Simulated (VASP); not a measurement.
Here is a VASP 6.6.1 calculation.

File INCAR:

```
SYSTEM = Ag
PREC     = Accurate       ! precision mode
ENCUT    = 400            ! plane-wave cutoff, eV
EDIFF    = 1E-6           ! SCF threshold, eV
ISMEAR   = 0              ! smearing method
SIGMA    = 0.1            ! smearing width, eV
LREAL    = .False.        ! projectors in reciprocal space
LASPH    = .True.         ! aspherical terms in the spheres
NELM     = 120            ! most SCF steps
ALGO     = Normal         ! electronic algorithm
ISIF     = 2              ! what is computed and relaxed
LWAVE    = .False.        ! write WAVECAR
LCHARG   = .False.        ! write CHGCAR
GGA      = PE             ! functional
NBANDS   = 12             ! bands
GGA_COMPAT= .False.
```

File KPOINTS:

```
Automatic mesh
0
Gamma
  4 4 4
  0 0 0
```

Contents of POSCAR:

```
Ag
1.0
    0.0000000000      5.1186890000      5.1186890000
    5.1186890000      0.0000000000      5.1186890000
    5.1186890000      5.1186890000      0.0000000000
Ag
1
Direct
    0.5000000000      0.5000000000      0.5000000000
```

Potentials or basis: VASP PAW PBE potentials, release 64 (Ag).

Command:

```console
$ cat potpaw_PBE.64/Ag/POTCAR > POTCAR
$ mpirun -np 1 vasp_std > vasp.out
```

Predict the pressure.

-0.1 GPa.

Run time: the PBE single point behind this took 24 s of wall time on one MPI rank of Intel Xeon 8259CL. The host was shared with other jobs.
